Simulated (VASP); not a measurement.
**CuSi16 (a cell with a defect): single point with PBE**

System: CuSi16 (a cell with a defect).

```
CELL_PARAMETERS angstrom
0.00000 5.43000 5.43000
5.43000 0.00000 5.43000
5.43000 5.43000 0.00000
ATOMIC_POSITIONS crystal
Si 0.99634 0.99702 0.99558
Si 0.13583 0.13812 0.08755
Si 0.02206 0.00930 0.45950
Si 0.11648 0.12011 0.62247
Si 0.99556 0.51055 0.99638
Si 0.11501 0.62480 0.13513
Si 0.98401 0.50478 0.50729
Si 0.11663 0.64155 0.62331
Si 0.51086 0.99866 0.99080
Si 0.62242 0.11898 0.13135
Si 0.50822 0.98789 0.50295
Si 0.65075 0.11708 0.61732
Si 0.48910 0.49154 0.02775
Si 0.62163 0.62646 0.13319
Si 0.50822 0.50229 0.50476
Si 0.61101 0.61803 0.65652
Cu 0.29356 0.28793 0.63175
```

```
Program             : VASP 6.6.1
Task                : single point
Functional          : PBE
Potentials or basis : VASP PAW PBE potentials, release 64 (Si, Cu)
Cutoff              : 520 eV
k mesh              : 2 × 2 × 2
Occupations         : gaussian, width 0.02 eV
Spin                : no spin polarisation
```

```yaml
Largest_force: 0.102 eV/Å
```

Forces on the atoms (eV/Å):
```
Si  -0.001 -0.003  0.005
Si   0.000  0.001  0.004
Si  -0.005  0.000  0.006
Si  -0.007 -0.020 -0.002
Si  -0.004 -0.002  0.011
Si  -0.010 -0.001  0.014
Si  -0.001 -0.017 -0.001
Si  -0.007 -0.023  0.002
Si   0.001  0.007  0.009
Si   0.002  0.008  0.000
Si   0.008  0.004 -0.007
Si  -0.008 -0.004  0.001
Si  -0.008  0.003  0.012
Si  -0.003  0.001  0.013
Si  -0.005 -0.004 -0.011
Si  -0.010 -0.012  0.000
Cu   0.058  0.063 -0.057
```

Levels at points of the mesh, in eV from the Fermi level:
```csv
k point,band 34,band 35,band 36,band 37,band 38,band 39,band 40,band 41
"(0.00, 0.00, 0.00)",-1.11,-0.60,-0.22,-0.06,0.06,0.24,0.55,0.58
"(0.50, 0.00, 0.00)",-1.00,-0.96,-0.94,-0.81,0.53,1.08,1.14,1.28
"(0.00, 0.50, 0.00)",-1.02,-0.94,-0.91,-0.76,0.58,1.06,1.16,1.28
"(0.00, 0.00, 0.50)",-0.94,-0.92,-0.64,-0.50,0.52,0.97,1.35,1.40
"(0.50, 0.50, 0.50)",-1.03,-0.95,-0.92,-0.76,0.57,1.06,1.16,1.27
"(0.50, 0.50, 0.00)",-1.56,-1.54,-1.47,-1.16,0.66,0.90,1.88,2.05
"(0.00, 0.50, 0.50)",-1.56,-1.54,-1.47,-1.15,0.65,0.89,1.88,2.05
"(0.50, 0.00, 0.50)",-1.58,-1.52,-1.45,-1.20,0.66,0.89,1.89,2.03
```

It took 2.5 min on 1 thread of Intel Xeon 8481C (shared host), peak memory 0.54 GiB.

Caveat: the k points lie up to 0.50 Å⁻¹ apart; the cell carries a net charge on a neutralising background, which shifts energy and pressure; the cell is charged against a uniform background, so pressure and absolute levels hang on convention.
